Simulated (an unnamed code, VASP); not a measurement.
**One calculation of VSi16, two programs**

```
V Si
1.0
     0.00000    5.43700    5.43700
     5.43700    0.00000    5.43700
     5.43700    5.43700    0.00000
V Si
1 16
Direct
  0.25000 0.25000 0.25000
  0.00000 0.00000 0.00000
  0.99828 0.99828 0.50172
  0.99828 0.50172 0.99828
  0.99828 0.50172 0.50172
  0.50172 0.99828 0.99828
  0.50172 0.99828 0.50172
  0.50172 0.50172 0.99828
  0.50000 0.50000 0.50000
  0.12023 0.12023 0.12023
  0.12023 0.12023 0.63930
  0.12023 0.63930 0.12023
  0.12805 0.62398 0.62398
  0.63930 0.12023 0.12023
  0.62398 0.12805 0.62398
  0.62398 0.62398 0.12805
  0.62398 0.62398 0.62398
```

Alike in both runs: task single point; functional PBEsol; k mesh 3 × 3 × 3; occupations gaussian, width 0.05 eV; no spin polarisation; Hubbard terms V d U = 3.0 eV.

|  | VASP | unnamed code |
| --- | --- | --- |
| version | VASP 6.6.1 | unnamed code |
| potentials or method | VASP PAW PBE potentials, release 64 (V_sv, Si) | scalar-relativistic, plane waves, PAW |
| plane-wave cutoff (eV) | 520 | 420 |
| valence electrons in the cell | 77 | 77 |

VASP gave:

- gap on the k mesh at the Fermi level (eV): none
- pressure (GPa): 0.2
- rms of the force components (eV/Å): 0.255

Problem. What did the unnamed code give for the same quantities?

Solution. gap on the k mesh at the Fermi level (eV): none; pressure (GPa): 0.2; rms of the force components (eV/Å): 0.323.

VASP's potentials were made for PBE, not for PBEsol. The programs project onto different local orbitals, so the same U acts differently, and such runs can settle in different states. Atom by atom the forces differ by 0.074 eV/Å (rms over components). A gap of «none» marks a metal or a gap that the smearing closes. The unnamed code's warnings: filled band counts differ across k points.

Time and hardware:

- unnamed code: 2.4 s of wall time on 8 threads of an Arm Neoverse V1, started by `dft run input.yaml --threads 8 --pin off --max-ram 16384MiB --backend cpu --events-out ev --progress --plain --runs-dir out`.

Each run was timed once on a host shared with other jobs, which can slow it. A run may also have computed things that aren't shown. The unnamed code was a development build. These times show the scale of the cost.
